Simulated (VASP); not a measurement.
**SnPHO3: single point with r2SCAN**

Crystal: SnPHO3.

```xyz
12
Lattice="4.5061 0.0422 3.9628 3.4228 -6.3950 -0.0749 2.4078 -0.0031 -4.0621" Properties=species:S:1:pos:R:3 pbc="T T T"
Sn    6.3511   -1.7060   -0.3660
Sn    4.0768   -4.6966   -2.3709
P     3.2045   -1.7913    0.3618
P     5.4261   -4.5717    2.3420
O     3.6778   -1.0129    1.6198
O     8.3226   -5.3444   -0.4800
O     4.4930   -2.7619   -3.3586
O     6.7361   -3.5586   -1.4066
O     4.3363   -2.4734   -0.3888
O     6.5489   -3.9220    1.5492
H     2.6266   -0.9160   -0.4567
H     4.8437   -5.4584    1.4814
```

```
Program                : VASP 6.6.1
Task                   : single point
Functional             : r2SCAN
Potentials or basis    : VASP PAW PBE potentials, release 64 (Sn_d, P, O, H)
Cutoff                 : 520 eV
k mesh                 : 4 × 3 × 4, shifted
Occupations            : fermi-dirac, width 0.1 eV
Spin                   : no spin polarisation
Dipole correction      : no
Further INCAR settings : ALGO = Normal; EDIFF = 1e-07; NBANDS = 50
```

The pressure is -0.1 GPa. The largest force is 2.554 eV/Å and the band gap on the k mesh is 4.08 eV (least direct gap 4.53 eV).

Forces on the atoms (eV/Å):
```
Sn  -0.003 -0.311 -0.381
Sn  -0.011  0.557 -0.379
P    0.243 -0.823  2.406
P   -0.425  0.688  1.060
O   -0.028 -0.167 -0.700
O   -0.060  0.194 -0.334
O   -0.327 -0.764 -0.016
O    0.162 -0.120  0.032
O    0.514 -0.026 -0.194
O    0.871  0.140 -0.130
H   -0.587  1.324 -1.072
H   -0.348 -0.693 -0.292
```

Stress tensor (GPa, compression positive):
```
 2.27 -0.20 -0.20
-0.20 -1.11 -0.78
-0.20 -0.78 -1.35
```

Levels at points of the mesh, in eV from the valence-band top:
```tsv
k point	band 36	band 37	band 38	band 39	band 40	band 41
(0.00, 0.00, 0.12)	-1.57	-0.69	0.00	4.53	5.19	5.44
```

It took 6.7 min on 1 thread of Intel(R) Xeon(R) 6975P-C (Granite Rapids) (shared host), peak memory 0.43 GiB.

Caveat: the PAW data sets were made with another functional, which shifts forces and pressure a little; spin-orbit coupling is left out, which moves the levels of the heavy elements; a shifted mesh leaves out Γ, where band edges can lie. A k mesh can miss the band edges.
